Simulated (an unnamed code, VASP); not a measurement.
Two plane-wave programs on Fe

Contents of INCAR:

```
AGGAC = 1.0 ; AGGAX = 1.0
ALDAC = 0.0 ; ALDAX = 1.0
ALGO = Normal ; EDIFF = 1E-6
ENCUT = 600 ; GGA = B5
GGA_COMPAT = F ; ISIF = 2
ISMEAR = -1 ; ISPIN = 2
LASPH = T ; LCHARG = T
LELF = T ; LMAXMIX = 4
LORBIT = 11 ; LREAL = F
LVHAR = T ; LWAVE = F
MAGMOM = 1.626 -1.626 ; NBANDS = 19
NELM = 200 ; PREC = Accurate
SIGMA = 0.05
```

Contents of KPOINTS:

```
k-points
0
Gamma
  14 14 10
```

File POSCAR:

```
Fe
1.0
    2.5155267765      0.0000000000      0.0000000000
    0.0000000000      2.5155267765      0.0000000000
    0.0000000000      0.0000000000      3.8572214888
Fe
2
Direct
    0.0000000000      1.0000000000      0.0000000000
    0.5000000000      0.5000000000      0.5000000000
```

Input for the unnamed code:

```yaml
crystal:
  lattice:
    - [2.5155267765, 0.0, 0.0]
    - [0.0, 2.5155267765, 0.0]
    - [0.0, 0.0, 3.8572214888]
  atoms:
    - { symbol: Fe, position: [0.0, 1.0, 0.0], spin: 1.626 }
    - { symbol: Fe, position: [0.5, 0.5, 0.5], spin: -1.626 }
hamiltonian:
  xc: blyp
  pseudopotentials:
    kind: paw
    paw:
      Fe: "pseudopotentials/Fe.paw"
basis:
  ecutwfc: 420
  fft_grid_basis: typed
kpoints:
  mp_grid: { grid: [14, 14, 10], shift: [0, 0, 0] }
magnetization:
  spin_polarized: true
scf:
  occupations: { method: fermi_dirac, width: 0.05 }
  lower_state_search: "off"
output:
  stress: true
```

Alike in both runs: task single point; functional BLYP; k mesh 14 × 14 × 10; occupations fermi-dirac, width 0.05 eV; collinear spin.

|  | VASP | unnamed code |
| --- | --- | --- |
| version | VASP 6.6.1 | unnamed code |
| potentials or method | VASP PAW PBE potentials, release 64 (Fe) | plane waves (420 eV) with PAW, scalar-relativistic |
| plane-wave cutoff (eV) | 600 | 420 |
| valence electrons in the cell | 16 | 32 |

```tsv
	VASP	unnamed code	unnamed code less VASP
pressure (GPa)	-10.6	-10.8	-0.21
traceless stress, the component that is largest in VASP (GPa)	2.24	2.20	-0.040
net moment per atom (μB)	0.00	0.00	0.000
size of the moment on the site where the two differ most (μB)	1.91	1.88	-0.026
```

VASP's potentials were made for PBE, not for BLYP. Site moments also hang on the region over which each program counts them. VASP's potentials hold 16 valence electrons a cell and the unnamed code's 32, so a difference there can come from the potentials and not from the codes.

Time and hardware:

- unnamed code: 7.2 s of wall time on 2 threads of an Intel Xeon 6975P-C (Granite Rapids).

Each time is that of a single run on a host shared with other jobs, which can slow it. A time includes anything else that the run computed. The unnamed code was a development build. These times show the scale of the cost.
